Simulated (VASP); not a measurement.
# HfSiO4 (I4_1/amd) in VASP: further runs

HfSiO4 is run at these levels: PBE; tasks: relaxation of cell and atoms, relaxation of the atoms.

Program: VASP 6.6.1. These are calculated values, not measurements. Logs are shortened: lines on timing, memory, paths and dates and some standing lists are left out, and cuts for length are marked.

**1. The cell of the first run**

Symmetry: I4_1/amd, No. 141, tetragonal system. Conventional cell: a = 6.572 Å, b = 6.572 Å, c = 5.963 Å, α = 90.00°, β = 90.00°, γ = 90.00°. Hf (site symmetry -4m2) has 8 O at 2.11 to 2.26 Å within 2.8 Å. Si (site symmetry -4m2) has 4 O at 1.62 Å within 2.2 Å. Within 2.3 Å of O (site symmetry m) lie 1 Si at 1.62 Å and 2 Hf at 2.11 to 2.26 Å.

**2. Relaxation of cell and atoms, PBE**

INCAR reads:

```
SYSTEM = HfSiO4
  ALGO = Normal
  EDIFF = 1E-7
  EDIFFG = -0.01
  ENCUT = 600
  GGA = PE
  IBRION = 2
  ISIF = 3
  ISMEAR = -1
  LASPH = .True.
  LCHARG = .False.
  LREAL = .False.
  LWAVE = .False.
  NELM = 60
  NSW = 60
  PREC = Accurate
  SIGMA = 0.05
```

KPOINTS reads:

```
k-points
0
Gamma
  5 5 5
  0 0 0
```

POSCAR reads:

```
HfSiO4
1.0
   -3.2862500000      3.2862500000      2.9816000000
    3.2862500000     -3.2862500000      2.9816000000
    3.2862500000      3.2862500000     -2.9816000000
Hf Si O
2 2 8
Direct
    0.0000000000      0.0000000000      0.0000000000
    0.7500000000      0.2500000000      0.5000000000
    0.5000000000      0.5000000000      0.0000000000
    0.2500000000      0.7500000000      0.5000000000
    0.6802000000      0.4957000000      0.8155000000
    0.2457000000      0.9302000000      0.3155000000
    0.6802000000      0.8647000000      0.1845000000
    0.6147000000      0.9302000000      0.6845000000
    0.0698000000      0.3853000000      0.3155000000
    0.5043000000      0.3198000000      0.1845000000
    0.0698000000      0.7543000000      0.6845000000
    0.1353000000      0.3198000000      0.8155000000
```

Potentials or basis: VASP PAW PBE potentials, release 64 (Hf_pv, Si, O).

The run is started by

```bash
cat potpaw_PBE.64/Hf_pv/POTCAR potpaw_PBE.64/Si/POTCAR potpaw_PBE.64/O/POTCAR > POTCAR
mpirun -np 1 vasp_std > vasp.out
```

OUTCAR:

```text
SYSTEM = HfSiO4
   EDIFF = 1E-7
   EDIFFG = -0.01
   ENCUT = 600
   GGA = PE
   IBRION = 2
   ISIF = 3
   ISMEAR = -1
   LASPH = .True.
   LREAL = .False.
   NELM = 60
   NSW = 60
   PREC = Accurate

 ion  position               nearest neighbor table
   1  0.000  0.000  0.000-   6 2.11   8 2.11   9 2.11  11 2.11   7 2.26  10 2.26  12 2.26   5 2.26
                             3 2.98   3 2.98   2 3.61   2 3.61   2 3.61   2 3.61
   2  0.750  0.250  0.500-   5 2.11   7 2.11  10 2.11  12 2.11   9 2.26  11 2.26   8 2.26   6 2.26
                             4 2.98   4 2.98   1 3.61   1 3.61   1 3.61   1 3.61
   3  0.500  0.500  0.000-   5 1.62   7 1.62  10 1.62  12 1.62   1 2.98   1 2.98
   4  0.250  0.750  0.500-   6 1.62   8 1.62   9 1.62  11 1.62   2 2.98   2 2.98
   5  0.680  0.496  0.816-   3 1.62   2 2.11   1 2.26
   6  0.246  0.930  0.316-   4 1.62   1 2.11   2 2.26
   7  0.680  0.865  0.184-   3 1.62   2 2.11   1 2.26
   8  0.615  0.930  0.684-   4 1.62   1 2.11   2 2.26
   9  0.070  0.385  0.316-   4 1.62   1 2.11   2 2.26
  10  0.504  0.320  0.184-   3 1.62   2 2.11   1 2.26
  11  0.070  0.754  0.684-   4 1.62   1 2.11   2 2.26
  12  0.135  0.320  0.816-   3 1.62   2 2.11   1 2.26

  LATTYP: Found a body centered tetragonal cell.
 ALAT       =     6.5725000000
 C/A-ratio  =     0.9072955496

  Lattice vectors:

 A1 = (  -3.2862500000,   3.2862500000,   2.9816000000)
 A2 = (   3.2862500000,  -3.2862500000,   2.9816000000)
 A3 = (   3.2862500000,   3.2862500000,  -2.9816000000)

Analysis of symmetry for initial positions (statically):
=====================================================================
 Subroutine PRICEL returns:
 Original cell was already a primitive cell.

 Routine SETGRP: Setting up the symmetry group for a
 body centered tetragonal supercell.

 Subroutine GETGRP returns: Found 16 space group operations
 (whereof  8 operations were pure point group operations)
 out of a pool of 16 trial point group operations.

The static configuration has the point symmetry D_2d.
 The point group associated with its full space group is D_4h.

Analysis of symmetry for dynamics (positions and initial velocities):
=====================================================================
 Subroutine PRICEL returns:
 Original cell was already a primitive cell.

 Routine SETGRP: Setting up the symmetry group for a
 body centered tetragonal supercell.

 Subroutine GETGRP returns: Found 16 space group operations
 (whereof  8 operations were pure point group operations)
 out of a pool of 16 trial point group operations.

The dynamic configuration has the point symmetry D_2d.
 The point group associated with its full space group is D_4h.

[... 102 lines left out ...]
   PREC   = accura    normal or accurate (medium, high low for compatibility)
   ISTART =      0    job   : 0-new  1-cont  2-samecut
   ICHARG =      2    charge: 1-file 2-atom 10-const
   ISPIN  =      1    spin polarized calculation?
   LNONCOLLINEAR =      F non collinear calculations
   LSORBIT =      F    spin-orbit coupling
   LASPH  =      T    aspherical Exc in radial PAW
   ENCUT  =  600.0 eV  44.10 Ry    6.64 a.u.  11.03 11.03 11.03*2*pi/ulx,y,z
   NELM   =     60;   NELMIN=  2; NELMDL= -5     # of ELM steps
   EDIFF  = 0.1E-06   stopping-criterion for ELM
   LREAL  =      F    real-space projection
   EDIFFG = -.1E-01   stopping-criterion for IOM
   NSW    =     60    number of steps for IOM
   IBRION =      2    ionic relax: 0-MD 1-quasi-New 2-CG
   NFREE  =      1    steps in history (QN), initial steepest desc. (CG)
   ISIF   =      3    stress and relaxation
   ISYM   =      2    0-nonsym 1-usesym 2-fastsym
   POTIM  = 0.5000    time-step for ionic-motion
   TEBEG  =    0.0;   TEEND  =   0.0 temperature during run
   PSTRESS=    0.0 pullay stress
   NELECT =      76.0000    total number of electrons
   NUPDOWN=      -1.0000    fix difference up-down
   EMIN   =  10.00;   EMAX   =-10.00  energy-range for DOS
   EFERMI =   0.00;   METHOD = LEGACY
   ISMEAR =    -1;   SIGMA  =   0.05  broadening in eV -4-tet -1-fermi 0-gaus
   EFERMI_NEDOS =   21; number of points for ismear=-14 and -15
   IALGO  =     38    algorithm
   IMIX   =      4    mixing-type and parameters
     AMIX     =   0.40;   BMIX     =  1.00
     AMIX_MAG =   1.60;   BMIX_MAG =  1.00
  volume/ion in A,a.u.               =      10.73        72.43
  Fermi-wavevector in a.u.,A,eV,Ry     =   1.373122  2.594825 25.653301  1.885464
  Thomas-Fermi vector in A             =   2.498668
   LORBIT       =      0    0 simple, 1 ext, 2 COOP (PROOUT), +10 PAW based schemes
   GGA     = PE    functional components
   LHFCALC =     F    Hartree Fock is set to
   AEXX    =    0.0000 exact exchange contribution
   IVDW    =     0    specifies the selected vdW correction
   LEPSILON=     F    determine dielectric tensor
   LRPA    =     F    only Hartree local field effects (RPA)
 conjugate gradient relaxation of ions
 non-spin polarized calculation
  energy-cutoff  :      600.00
  volume of cell :      128.80
 maximum number of plane-waves:      4316
 NGX is ok and might be reduce to    48
   NGX = 23   NGY = 23   NGZ = 23

--------------------------------------- Ionic step        1  -------------------------------------------

 number of electron      76.0000006 magnetization

 Free energy of the ion-electron system (eV)
  ---------------------------------------------------
  ext. energy  EPLUGINS =         0.00000000
  ---------------------------------------------------
  free energy    TOTEN  =      -108.62490688 eV

  energy without entropy =     -108.62490688  energy(sigma->0) =     -108.62490688

------------------------ aborting loop because EDIFF is reached ----------------------------------------

  FORCE on cell =-STRESS in cart. coord.  units (eV):
  Direction    XX          YY          ZZ          XY          YZ          ZX
  --------------------------------------------------------------------------------------
  -------------------------------------------------------------------------------------
  Total        4.1310283      4.1310283      5.0425532      0.0000000      0.0000000      0.0000000
  in kB       51.3875820     51.3875820     62.7264202      0.0000000      0.0000000      0.0000000
  external PRESSURE =      55.1671948 kB  Pullay stress =       0.0000000 kB
[... 309 lines left out ...]
--------------------------------------- Ionic step        8  -------------------------------------------

 number of electron      76.0000008 magnetization

 Free energy of the ion-electron system (eV)
  ---------------------------------------------------
  ext. energy  EPLUGINS =         0.00000000
  ---------------------------------------------------
  free energy    TOTEN  =      -108.68413870 eV

  energy without entropy =     -108.68413870  energy(sigma->0) =     -108.68413870

 E-fermi :   4.1865     XC(G=0): -10.9915

 val. band max:        3.1353568097   @ k =   0.0000   0.0000   0.0000
 cond. band min:       8.4711753918   @ k =   0.2000   0.2000   0.2000
 fundamental gap:      5.3358185821
 Fermi energy:         4.1864895488

 k-point     1 :       0.0000    0.0000    0.0000
  band No.  band energies     occupation
      1     -26.2538      2.00000
      2     -26.2538      2.00000
      3     -26.1879      2.00000
      4     -26.1780      2.00000
      5     -26.0892      2.00000
      6     -26.0892      2.00000
[... 892 lines left out ...]
  FREE ENERGIE OF THE ION-ELECTRON SYSTEM (eV)
  ---------------------------------------------------
  free  energy   TOTEN  =      -108.6841387042 eV

  energy  without entropy=     -108.6841387042  energy(sigma->0) =     -108.68413870

 reached required accuracy - stopping structural energy minimisation
```

OSZICAR:

```text
N       E                     dE             d eps       ncg     rms          rms(c)
DAV:   1     0.536777484138E+03    0.53678E+03   -0.46844E+04  1628   0.185E+03
DAV:   2    -0.936280445093E+02   -0.63041E+03   -0.61890E+03  2046   0.423E+02
DAV:   3    -0.125249531993E+03   -0.31621E+02   -0.31537E+02  1904   0.934E+01
[... 84 lines left out ...]
DAV:   3    -0.108684177876E+03    0.79785E-04   -0.10448E-04  2104   0.612E-02    0.984E-02
DAV:   4    -0.108684137305E+03    0.40571E-04   -0.14941E-04  1835   0.775E-02    0.964E-03
DAV:   5    -0.108684139376E+03   -0.20705E-05   -0.29717E-05  1804   0.289E-02    0.969E-03
DAV:   6    -0.108684138812E+03    0.56426E-06   -0.79472E-07  1984   0.578E-03    0.352E-03
DAV:   7    -0.108684138701E+03    0.11046E-06   -0.37107E-07  1697   0.352E-03    0.102E-03
DAV:   8    -0.108684138704E+03   -0.30677E-08   -0.33595E-08  1065   0.106E-03
   8 F= -.10868414E+03 E0= -.10868414E+03  d E =-.707903E-03
```

It took 30 min on 1 thread of Intel Xeon 8259CL, shared host; peak memory 0.4 GiB.

Results:

| Quantity | Value |
| --- | --- |
| Free energy | -108.6841 eV |
| Relaxed volume | 10.96 Å³/atom |
| Relaxed cell | a = 5.560 Å, b = 5.560 Å, c = 5.560 Å, α = 106.95°, β = 106.95°, γ = 114.64° |
| Space group after relaxing (to 0.1 Å) | I4_1/amd (No. 141) |
| Energy gained by relaxing | 4.9 meV/atom |
| Ionic steps | 8 |
| Pressure after relaxing | 0.0 GPa |
| Band gap on the k mesh | 5.34 eV (least direct gap 5.70 eV) |

The path:
| step | energy change (eV) | largest force (eV/Å) | pressure (GPa) | volume (Å³) |
| --- | --- | --- | --- | --- |
| 1 | 0.0000 | 0.5262 | 5.52 | 128.80 |
| 2 | 0.1522 | 1.1428 | -8.35 | 135.81 |
| 3 | -0.0567 | 0.1160 | 0.37 | 131.12 |
| 4 | -0.0567 | 0.1053 | 0.47 | 131.07 |
| 5 | -0.0581 | 0.0715 | -0.27 | 131.67 |
| 6 | -0.0585 | 0.0414 | -0.06 | 131.48 |
| 7 | -0.0590 | 0.0236 | -0.03 | 131.49 |
| 8 | -0.0592 | 0.0017 | 0.00 | 131.50 |

Final structure:
```yaml
crystal:
  lattice:
    - [-3.30907, 3.30907, 3.00219]
    - [3.30907, -3.30907, 3.00219]
    - [3.30907, 3.30907, -3.00219]
  atoms:
    - { symbol: Hf, position: [0.00000, 0.00000, 0.00000] }
    - { symbol: Hf, position: [0.75000, 0.25000, 0.50000] }
    - { symbol: Si, position: [0.50000, 0.50000, 0.00000] }
    - { symbol: Si, position: [0.25000, 0.75000, 0.50000] }
    - { symbol: O, position: [0.68164, 0.49690, 0.81526] }
    - { symbol: O, position: [0.24690, 0.93164, 0.31526] }
    - { symbol: O, position: [0.68164, 0.86638, 0.18474] }
    - { symbol: O, position: [0.61638, 0.93164, 0.68474] }
    - { symbol: O, position: [0.06836, 0.38362, 0.31526] }
    - { symbol: O, position: [0.50310, 0.31836, 0.18474] }
    - { symbol: O, position: [0.06836, 0.75310, 0.68474] }
    - { symbol: O, position: [0.13362, 0.31836, 0.81526] }
```

Levels at points of the mesh, in eV from the valence-band top:
```
           k point  band 35  band 36  band 37  band 38  band 39  band 40  band 41  band 42
(0.00, 0.00, 0.00)    -0.58    -0.58    -0.53     0.00     5.70     6.01     6.02     6.12
```

Caveat: spin-orbit coupling is left out, which moves the levels of the heavy elements.

**3. Relaxation of the atoms, PBE**

This run uses another cell than the first one, of 10.52 Å³/atom.

INCAR reads:

```
SYSTEM = HfSiO4
  PREC = Accurate
  ENCUT = 520
  EDIFF = 1E-7
  ISMEAR = -1
  SIGMA = 0.05
  LREAL = .FALSE.
  LASPH = .TRUE.
  NELM = 120
  ALGO = Normal
  ISIF = 2
  LWAVE = .FALSE.
  LCHARG = .FALSE.
  GGA = PE
  IBRION = 2
  NSW = 60
  EDIFFG = -0.01
  GGA_COMPAT = .FALSE.
  NELMIN = 4
```

KPOINTS reads:

```
regular mesh
0
G
  5 5 5
  0 0 0
```

Changes to POSCAR since step 2:

```diff
@@ -2,5 +2,5 @@
 1.0
-   -3.2862500000      3.2862500000      2.9816000000
-    3.2862500000     -3.2862500000      2.9816000000
-    3.2862500000      3.2862500000     -2.9816000000
+   -3.2862500000      3.2862500000      2.9219680000
+    3.2862500000     -3.2862500000      2.9219680000
+    3.2862500000      3.2862500000     -2.9219680000
 Hf Si O
```

Potentials or basis: VASP PAW PBE potentials, release 64 (Hf_pv, Si, O).

The run is started by

```bash
cat potpaw_PBE.64/Hf_pv/POTCAR potpaw_PBE.64/Si/POTCAR potpaw_PBE.64/O/POTCAR > POTCAR
mpirun -np 1 vasp_std > vasp.out
```

It took 7.8 min on 1 thread of Oxide Virtual Turin-like, shared host; peak memory 0.28 GiB.

The run converged. Its results:

- Free energy: -108.4393 eV
- Energy gained by relaxing: 3.1 meV/atom
- Ionic steps: 3
- Pressure after relaxing: 10.8 GPa
- Largest force after relaxing: 0.005 eV/Å
- Band gap on the k mesh: 5.54 eV (least direct gap 5.88 eV)

Forces in eV/Å, atoms in the order of the input:
```
Hf   0.000  0.000  0.000
Hf   0.000  0.000  0.000
Si   0.000  0.000  0.000
Si   0.000  0.000  0.000
O    0.004  0.000  0.004
O    0.000  0.004  0.004
O   -0.004  0.000  0.004
O    0.000 -0.004  0.004
O    0.004  0.000 -0.004
O    0.000 -0.004 -0.004
O   -0.004  0.000 -0.004
O    0.000  0.004 -0.004
```

Stress tensor (GPa, compression positive):
```
 8.04  0.00  0.00
 0.00  8.04  0.00
 0.00  0.00 16.24
```

The path:
| step | energy change (eV) | largest force (eV/Å) | pressure (GPa) |
| --- | --- | --- | --- |
| 1 | 0.0000 | 0.7463 | 11.91 |
| 2 | 0.0879 | 1.3225 | 9.19 |
| 3 | -0.0373 | 0.0053 | 10.77 |

Final structure:
```
Hf Si O
1.0
    -3.28625    3.28625    2.92197
     3.28625   -3.28625    2.92197
     3.28625    3.28625   -2.92197
Hf Si O
2 2 8
Direct
  0.00000 0.00000 0.00000
  0.75000 0.25000 0.50000
  0.50000 0.50000 0.00000
  0.25000 0.75000 0.50000
  0.68152 0.49551 0.81399
  0.24551 0.93152 0.31399
  0.68152 0.86753 0.18601
  0.61753 0.93152 0.68601
  0.06848 0.38247 0.31399
  0.50449 0.31848 0.18601
  0.06848 0.75449 0.68601
  0.13247 0.31848 0.81399
```

Levels at points of the mesh, in eV from the valence-band top:
```tsv
k point	band 35	band 36	band 37	band 38	band 39	band 40	band 41	band 42
(0.00, 0.00, 0.00)	-0.64	-0.58	-0.57	0.00	5.88	6.28	6.43	6.43
```

Caveat: spin-orbit coupling is left out, which moves the levels of the heavy elements.

**4. Relaxation of the atoms, PBE**

INCAR reads:

```
SYSTEM = HfSiO4
ALGO = Normal
EDIFF = 1E-7
EDIFFG = -0.01
ENCUT = 520
GGA = PE
GGA_COMPAT = .FALSE.
IBRION = 2
ISIF = 2
ISMEAR = -1
LASPH = .TRUE.
LCHARG = .FALSE.
LREAL = .FALSE.
LWAVE = .FALSE.
NELM = 120
NELMIN = 4
NSW = 60
PREC = Accurate
SIGMA = 0.05
```

KPOINTS reads:

```
k-points
0
G
  5 5 5
  0 0 0
```

Changes to POSCAR since step 3:

```diff
@@ -2,5 +2,5 @@
 1.0
-   -3.2862500000      3.2862500000      2.9219680000
-    3.2862500000     -3.2862500000      2.9219680000
-    3.2862500000      3.2862500000     -2.9219680000
+   -3.2862500000      3.2862500000      2.9816000000
+    3.2862500000     -3.2862500000      2.9816000000
+    3.2862500000      3.2862500000     -2.9816000000
 Hf Si O
```

The run is started by

```bash
cat potpaw_PBE.64/Hf_pv/POTCAR potpaw_PBE.64/Si/POTCAR potpaw_PBE.64/O/POTCAR > POTCAR
mpirun -np 1 vasp_std > vasp.out
```

It took 5 min on 1 thread of Oxide Virtual Turin-like, shared host; peak memory 0.28 GiB.

Results (log left out):

* Free energy: -108.6178 eV
* Energy gained by relaxing: 1.7 meV/atom
* Ionic steps: 6
* Pressure after relaxing: 5.1 GPa
* Largest force after relaxing: 0.010 eV/Å
* Band gap on the k mesh: 5.45 eV (least direct gap 5.83 eV)

Forces in eV/Å, atoms in the order of the input:
```
Hf   0.000  0.000  0.000
Hf   0.000  0.000  0.000
Si   0.000  0.000  0.000
Si   0.000  0.000  0.000
O   -0.008  0.000  0.006
O    0.000 -0.008  0.006
O    0.008  0.000  0.006
O    0.000  0.008  0.006
O   -0.008  0.000 -0.006
O    0.000  0.008 -0.006
O    0.008  0.000 -0.006
O    0.000 -0.008 -0.006
```

Stress tensor (GPa, compression positive):
```
4.77 0.00 0.00
0.00 4.77 0.00
0.00 0.00 5.68
```

The path:
| step | energy change (eV) | largest force (eV/Å) | pressure (GPa) |
| --- | --- | --- | --- |
| 1 | 0.0000 | 0.5299 | 5.80 |
| 2 | 0.0365 | 0.8721 | 3.96 |
| 3 | -0.0199 | 0.0200 | 5.03 |
| 4 | -0.0199 | 0.0225 | 5.04 |
| 5 | -0.0200 | 0.0146 | 5.06 |
| 6 | -0.0201 | 0.0095 | 5.07 |

Final structure:
```xyz
12
Lattice="-3.2862 3.2862 2.9816 3.2862 -3.2862 2.9816 3.2862 3.2862 -2.9816" Properties=species:S:1:pos:R:3 pbc="T T T"
Hf    0.0000    0.0000    0.0000
Hf    0.0000    3.2862    1.4908
Si    0.0000    0.0000    2.9816
Si    3.2862    0.0000    1.4908
O     2.0675    3.2862    1.0819
O     3.2862   -1.2187    2.5727
O     1.2187    0.0000    4.0635
O     3.2862    1.2187    2.5727
O     2.0675    0.0000    0.4089
O     0.0000    1.2187    1.8997
O     4.5050    0.0000    0.4089
O     3.2862    2.0675   -1.0819
```

Levels at points of the mesh, in eV from the valence-band top:
```
           k point  band 34  band 35  band 36  band 37  band 38  band 39  band 40  band 41  band 42  band 43
(0.00, 0.00, 0.00)    -0.65    -0.58    -0.58    -0.56     0.00     5.83     6.15     6.18     6.26     6.26
```

Caveat: spin-orbit coupling is left out, which moves the levels of the heavy elements. A k mesh can miss the band edges.

**5. The runs side by side**

```tsv
task	cell	cutoff (eV)	gap on the mesh (eV)	pressure (GPa)	largest force (eV/Å)
relaxation of cell and atoms	relaxed from a = 5.522 Å, angles 107.0, 107.0, 114.6°, 12 atoms	600	5.34	0.0	-
relaxation of the atoms	atoms relaxed from a = 5.490 Å, angles 106.5, 106.5, 115.7°, 12 atoms	520	5.54	10.8	0.01
relaxation of the atoms	atoms relaxed from a = 5.522 Å, angles 107.0, 107.0, 114.6°, 12 atoms	520	5.45	5.1	0.01
```

Alike in all rows: level PBE; potentials or basis VASP PAW PBE potentials, release 64 (Hf_pv, Si, O); no spin polarisation; k mesh 5 × 5 × 5; smearing fermi-dirac 0.05 eV.

Caveats: spin-orbit coupling is left out, which moves the levels of the heavy elements.

Total energies depend on the potentials used, so only differences within one code and one set of settings carry meaning.
